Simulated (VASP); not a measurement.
# Co: single point with PBE

Co:

```
Co
1.0
     2.50000    0.00000    0.00000
    -1.25000    2.16506    0.00000
     0.00000    0.00000    4.04000
Co
2
Direct
  0.33333 0.66667 0.25000
  0.66667 0.33333 0.75000
```

```json
{
 "Program": "VASP 6.6.1",
 "Task": "single point",
 "Functional": "PBE",
 "Potentials or basis": "VASP PAW PBE potentials, release 64 (Co)",
 "Cutoff": "600 eV",
 "k mesh": "9 × 9 × 6",
 "Occupations": "tetrahedron",
 "Spin": "collinear spin, zero start",
 "Starting moments": "[0.0, 0.0] μB",
 "Dipole correction": "no",
 "Further INCAR settings": "ALGO = Normal; EDIFF = 1e-06; NBANDS = 20"
}
```

| Quantity | Value |
| --- | --- |
| Pressure | -13.3 GPa |
| Band gap on the k mesh | zero (filled and empty bands overlap) |
| Net moment | 0.00 μB per cell |
| Valence electrons inside the program's atomic spheres | Co 8.26 |

Stress tensor (GPa, compression positive):
```
-13.19   0.00   0.00
  0.00 -13.19   0.00
  0.00   0.00 -13.54
```

Levels at points of the mesh, in eV from the Fermi level:
Spin up:
```
           k point  band 7  band 8  band 9  band 10  band 11  band 12
(0.00, 0.00, 0.00)   -1.40   -1.05   -1.05    -0.01     0.08     0.08
(0.00, 0.00, 0.50)   -1.81   -1.81   -0.23    -0.23    -0.23    -0.23
```
Spin down:
```tsv
k point	band 7	band 8	band 9	band 10	band 11	band 12
(0.00, 0.00, 0.00)	-1.40	-1.05	-1.05	-0.01	0.08	0.08
(0.00, 0.00, 0.50)	-1.81	-1.81	-0.23	-0.23	-0.23	-0.23
```

Run time: 44 s on 1 thread of Intel(R) Xeon(R) Processor (Emerald Rapids), with other jobs on the host, peak memory 0.17 GiB.

Caveat: the cell stands under tension; no moment was typed at the start, so none could form; tetrahedron occupations give inexact forces and stress in metals.
